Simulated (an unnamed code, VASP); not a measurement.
## One calculation of InGa2N3, two programs

File INCAR:

```
PREC = Accurate ; ENCUT = 600
EDIFF = 1E-6 ; ISMEAR = 0
SIGMA = 0.02 ; LREAL = F
LASPH = T ; NELM = 120
ALGO = Normal ; ISIF = 2
LWAVE = F ; LCHARG = T
GGA = PE ; LELF = T
LVHAR = T ; NBANDS = 66
GGA_COMPAT = F
```

Contents of KPOINTS:

```
Automatic mesh
0
Gamma
  6 6 6
```

The input POSCAR:

```
InGa2N3
1.0
    5.2109024185     -3.0058076101      0.0000000000
    5.2109024185      3.0058076101      0.0000000000
    0.0000000000      0.0000000000      5.2758056631
In Ga N
2 4 6
Direct
    0.3254991832      0.6745008168      0.9810514672
    0.6745008168      0.3254991832      0.4810514672
    0.0075508370      0.3335873994      0.9891785221
    0.6664126006      0.9924491630      0.9891785221
    0.9924491630      0.6664126006      0.4891785221
    0.3335873994      0.0075508370      0.4891785221
    0.0263147553      0.3339280458      0.3644496172
    0.6660719542      0.9736852447      0.3644496172
    0.9736852447      0.6660719542      0.8644496172
    0.3339280458      0.0263147553      0.8644496172
    0.3073607642      0.6926392358      0.3996932542
    0.6926392358      0.3073607642      0.8996932542
```

Input for the unnamed code:

```yaml
crystal:
  lattice:
    - [5.2109024185, -3.0058076101, 0.0]
    - [5.2109024185, 3.0058076101, 0.0]
    - [0.0, 0.0, 5.2758056631]
  atoms:
    - { symbol: In, position: [0.3254991832, 0.6745008168, 0.9810514672] }
    - { symbol: In, position: [0.6745008168, 0.3254991832, 0.4810514672] }
    - { symbol: Ga, position: [0.007550837, 0.3335873994, 0.9891785221] }
    - { symbol: Ga, position: [0.6664126006, 0.992449163, 0.9891785221] }
    - { symbol: Ga, position: [0.992449163, 0.6664126006, 0.4891785221] }
    - { symbol: Ga, position: [0.3335873994, 0.007550837, 0.4891785221] }
    - { symbol: "N", position: [0.0263147553, 0.3339280458, 0.3644496172] }
    - { symbol: "N", position: [0.6660719542, 0.9736852447, 0.3644496172] }
    - { symbol: "N", position: [0.9736852447, 0.6660719542, 0.8644496172] }
    - { symbol: "N", position: [0.3339280458, 0.0263147553, 0.8644496172] }
    - { symbol: "N", position: [0.3073607642, 0.6926392358, 0.3996932542] }
    - { symbol: "N", position: [0.6926392358, 0.3073607642, 0.8996932542] }
basis:
  ecutwfc: 420
kpoints:
  mp_grid: { grid: [6, 6, 6] }
  band_path: { path: [VBM, CBM], npoints: 2 }
hamiltonian:
  xc: pbe
scf:
  occupations: { method: gaussian, width: 0.02 }
output:
  forces: true
  stress: true
  eigenvalues: true
checkpoint:
  read: start.run
  write: ck
  compress: false
  write_wavefunctions: false
  write_every: 100000
```

Alike in both runs: task single point; functional PBE; k mesh 6 × 6 × 6; occupations gaussian, width 0.02 eV; no spin polarisation.

|  | VASP | unnamed code |
| --- | --- | --- |
| version | VASP 6.6.1 | unnamed code |
| potentials or method | VASP PAW PBE potentials, release 64 (In_d, Ga_d, N) | scalar-relativistic, plane waves, PAW |
| plane-wave cutoff (eV) | 600 | 420 |
| valence electrons in the cell | 108 | 108 |

The unnamed code gave:

| Item | Value |
| --- | --- |
| gap on the k mesh at the Fermi level (eV) | 0.50 |
| least direct gap on the mesh (eV) | 0.50 |
| pressure (GPa) | -7.6 |
| traceless stress, the component that is largest in VASP (GPa) | 7.59 |
| rms of the force components (eV/Å) | 0.000 |

Task: Estimate VASP's values.

Result: gap on the k mesh at the Fermi level (eV): 0.50; least direct gap on the mesh (eV): 0.50; pressure (GPa): -7.5; traceless stress, the component that is largest in VASP (GPa): 7.62; rms of the force components (eV/Å): 0.004.

Atom by atom the forces differ by 0.004 eV/Å (rms over components). The functional is the same, so the differences come from potentials, cutoffs and numerics.

Time and hardware:

- unnamed code: 40 s of wall time on 2 threads of a virtual AMD Turin (Zen 5), started by `dft run input.yaml --threads 2 --pin off --max-ram 5120MiB --backend cpu --events-out ev --progress --plain --runs-dir out`.

Each run was timed once on a shared host, so it is rough. A time includes anything else that the run computed. The unnamed code was a development build.
